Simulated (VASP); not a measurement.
LiF: single point with r2SCAN

Crystal: LiF.

```xyz
2
Lattice="0.0000 2.0049 2.0049 2.0049 0.0000 2.0049 2.0049 2.0049 0.0000" Properties=species:S:1:pos:R:3 pbc="T T T"
Li    0.0000    0.0000    0.0000
F     2.0049    2.0049    2.0049
```

| Property | Result |
| --- | --- |
| Program | VASP 6.6.1 |
| Task | single point |
| Functional | r2SCAN |
| Potentials or basis | VASP PAW PBE potentials, release 64 (Li_sv, F) |
| Cutoff | 830 eV |
| k mesh | 10 × 10 × 10 |
| Occupations | gaussian, width 0.01 eV |
| Spin | no spin polarisation |

The pressure is -1.4 GPa and the band gap on the k mesh is 10.39 eV.

Levels at points of the mesh, in eV from the valence-band top:
```csv
k point,band 1,band 2,band 3,band 4,band 5,band 6,band 7,band 8,band 9,band 10
"(0.00, 0.00, 0.00)",-42.01,-21.13,0.00,0.00,0.00,10.39,25.63,25.63,25.63,26.23
"(0.50, 0.00, 0.00)",-41.95,-20.71,-2.53,-0.25,-0.25,11.91,18.30,20.54,20.54,32.50
"(0.50, 0.50, 0.00)",-41.94,-20.44,-3.06,-1.03,-1.03,16.19,17.53,19.26,22.08,22.08
```

Wall time 99 s on 1 thread of Intel Xeon 8481C, on a shared host, peak memory 0.16 GiB.

Caveat: the PAW data sets were made with another functional, which shifts forces and pressure a little. A k mesh can miss the band edges.
